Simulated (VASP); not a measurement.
Wanted: the native input for a VASP 6.6.1 run.

| Quantity | Value |
| --- | --- |
| Task | single point |
| Functional | PBEsol |
| Dispersion | D3(BJ) |
| Potentials or basis | VASP PAW PBE potentials, release 64 (Ge_d) |
| Cutoff | 520 eV |
| k mesh | 7 × 7 × 4 |
| Occupations | fermi-dirac, width 0.15 eV |
| Spin | no spin polarisation |
| Dipole correction | no |
| Further INCAR settings | ALGO = Normal; EDIFF = 1e-06; NBANDS = 36 |

The structure of Ge lies in POSCAR:

```
Ge
1.0
    3.9652875187      0.0000000000      0.0000000000
   -1.9826437593      3.4340397245      0.0000000000
    0.0000000000      0.0000000000      6.5250145629
Ge
4
Direct
    0.6666666667      0.3333333333      0.0627694306
    0.3333333333      0.6666666667      0.5627694306
    0.6666666667      0.3333333333      0.4372305694
    0.3333333333      0.6666666667      0.9372305694
```

This isn't the form of Ge at room conditions, which is diamond.

One way to write it, as run:

INCAR

```
  ALGO = Normal
  EDIFF = 1E-6
  ENCUT = 520
  GGA = PS
  ISIF = 2
  ISMEAR = -1
  IVDW = 12
  LASPH = True
  LCHARG = False
  LREAL = False
  LWAVE = False
  NBANDS = 36
  NELM = 80
  PREC = Accurate
  SIGMA = 0.15
```

KPOINTS

```
k-points
0
Gamma
  7 7 4
```

Potentials or basis: VASP PAW PBE potentials, release 64 (Ge_d).

Command:

```console
$ cat potpaw_PBE.64/Ge_d/POTCAR > POTCAR
$ mpirun -np 1 vasp_std > vasp.out
```

It gave:

```json
{
 "Pressure": "-0.1 GPa",
 "Band gap on the k mesh": "zero (bands 28 and 29 overlap by 0.02 eV)",
 "Dispersion energy per atom": "-0.279 eV"
}
```

Caveat: semilocal functionals underestimate gaps, and a narrow one can read as zero; the PAW data sets were made with another functional, which shifts forces and pressure a little.

It took 48 s on 1 thread of Intel(R) Xeon(R) Platinum 8488C (Sapphire Rapids), on a shared host, peak memory 0.22 GiB.
